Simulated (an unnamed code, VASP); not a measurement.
# One calculation of OsBr2, two programs

POSCAR

```
OsBr2
1.0
    3.7935399298      0.0000000000      0.0000000000
   -1.8967699649      3.2853019495      0.0000000000
    0.0000000000      0.0000000000     30.1507204936
Os Br
1 2
Direct
    0.0000000000      0.0000000000      0.2985003294
    0.3333333333      0.6666666667      0.3410729779
    0.6666666667      0.3333333333      0.2559276810
```

File INCAR.step1:

```
SYSTEM = OsBr2
PREC = Accurate
ENCUT = 520
ISMEAR = 0
SIGMA = 0.01
LREAL = .False.
LASPH = .True.
NELM = 60
LDIPOL = .True.
IDIPOL = 3
DIPOL = 0.5 0.5 0.299
NBANDS = 18
GGA = PE
ALGO = Normal
EDIFF = 1E-4
LWAVE = .True.
LCHARG = .False.
```

File INCAR.step2:

```
SYSTEM = OsBr2
PREC = Accurate
ENCUT = 520
EDIFF = 1E-7
ISMEAR = 0
SIGMA = 0.01
LREAL = .False.
LASPH = .True.
NELM = 60
ALGO = Normal
ISIF = 2
LWAVE = .False.
LCHARG = .True.
LDIPOL = .True.
IDIPOL = 3
DIPOL = 0.5 0.5 0.299
METAGGA = R2SCAN
LMIXTAU = .True.
LELF = .True.
LVHAR = .True.
LVACPOTAV = .True.
NBANDS = 18
ISTART = 1
```

Contents of KPOINTS:

```
regular mesh
0
Gamma
  12 12 1
  0 0 0
```

Input for the unnamed code:

```yaml
crystal:
  lattice:
    - [3.7935399298, 0.0, 0.0]
    - [-1.8967699649, 3.2853019495, 0.0]
    - [0.0, 0.0, 30.1507204936]
  atoms:
    - { symbol: Os, position: [0.0, 0.0, 0.2985003294] }
    - { symbol: Br, position: [0.3333333333, 0.6666666667, 0.3410729779] }
    - { symbol: Br, position: [0.6666666667, 0.3333333333, 0.255927681] }
  periodic: [true, true, false]
kpoints:
  mp_grid: { grid: [12, 12, 1] }
  band_path:
    path:
      - [0.0, 0.0, 0.0]
      - [0.5, 0.0, 0.0]
      - [0.3333333333, 0.3333333333, 0.0]
      - [0.0, 0.234375, 0.0]
      - [0.0, 0.229167, 0.0]
      - [0.0, 0.25, 0.0]
    npoints: 1
hamiltonian:
  xc: r2scan
scf:
  occupations: { method: fixed }
  n_extra_bands: 4
output:
  forces: true
  stress: true
  eigenvalues: true
```

Alike in both runs: task single point; functional r2SCAN; k mesh 12 × 12 × 1; no spin polarisation.

|  | VASP | unnamed code |
| --- | --- | --- |
| version | VASP 6.6.1 | unnamed code |
| potentials or method | VASP PAW PBE potentials, release 64 (Os, Br) | plane waves, PAW |
| plane-wave cutoff (eV) | 520 | 500 |
| occupations | gaussian, width 0.01 eV | fixed |
| valence electrons in the cell | 22 | 30 |

|  | VASP | unnamed code | unnamed code less VASP |
| --- | --- | --- | --- |
| gap on the k mesh at the Fermi level (eV) | 1.66 | 1.67 | +0.016 |
| rms of the force components (eV/Å) | 0.028 | 0.000 | -0.0275 |

VASP's potentials were made for PBE, not for r2SCAN. Atom by atom the forces differ by 0.028 eV/Å (rms over components). VASP's potentials hold 22 valence electrons a cell and the unnamed code's 30, so a difference there can come from the potentials and not from the codes.

Neither program's run includes spin-orbit coupling.

How long it took:

- unnamed code: 17 s of wall time on 2 threads of an Arm Neoverse V1, started by `dft run input.yaml --threads 2 --pin off --max-ram 2764MiB --backend cpu --events-out ev --progress --plain --runs-dir out`.

Each run was timed once on a shared host, so it is rough. A run may also have computed things that aren't shown. The unnamed code was a development build. These times show the scale of the cost.
